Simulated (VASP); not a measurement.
Input of a VASP 6.6.1 run:

INCAR

```
SYSTEM = AlInSb2
PREC     = Accurate       ! precision mode
ENCUT    = 400            ! plane-wave cutoff, eV
EDIFF    = 1E-6           ! SCF threshold, eV
ISMEAR   = -1             ! smearing method
SIGMA    = 0.05           ! smearing width, eV
LREAL    = .False.        ! projectors in reciprocal space
LASPH    = .True.         ! aspherical terms in the spheres
NELM     = 120            ! most SCF steps
ALGO     = Normal         ! electronic algorithm
ISIF     = 2              ! what is computed and relaxed
LWAVE    = .False.        ! write WAVECAR
LCHARG   = .False.        ! write CHGCAR
GGA      = PS             ! functional
NBANDS   = 21             ! bands
GGA_COMPAT= .False.
```

The input KPOINTS:

```
regular mesh
0
Gamma
  6 6 4
  0 0 0
```

POSCAR

```
AlInSb2
1.0
    3.0786230000      3.0786230000      0.0000000000
   -3.0786230000      3.0786230000      0.0000000000
    0.0000000000      0.0000000000      6.5021100104
In Sb Al
1 2 1
Direct
    0.0000000000      0.0000000000      0.0122450000
    0.5000000000      0.0000000000      0.2783940000
    0.0000000000      0.5000000000      0.7461420000
    0.5000000000      0.5000000000      0.5122530000
```

Potentials or basis: VASP PAW PBE potentials, release 64 (In_d, Sb, Al).

Command:

```bash
$ cat potpaw_PBE.64/In_d/POTCAR potpaw_PBE.64/Sb/POTCAR potpaw_PBE.64/Al/POTCAR > POTCAR
$ mpirun -np 1 vasp_std > vasp.out
```

(1) What does it give for the band gap on the k mesh?

(2) What does it give for the pressure?

(3) Estimate the largest force.

Results:

(1) 0.51 eV (least direct gap 0.57 eV).

(2) 1.6 GPa.

(3) 0.031 eV/Å.

Caveat: semilocal functionals underestimate gaps, and a narrow one can read as zero; the PAW data sets were made with another functional, which shifts forces and pressure a little; spin-orbit coupling is left out, which moves the levels of the heavy elements.

Timing: the PBEsol single point behind this (4 atoms in its input) took 49 s on one MPI rank of Intel Xeon (Emerald Rapids). The host was shared with other jobs, which can slow a run.
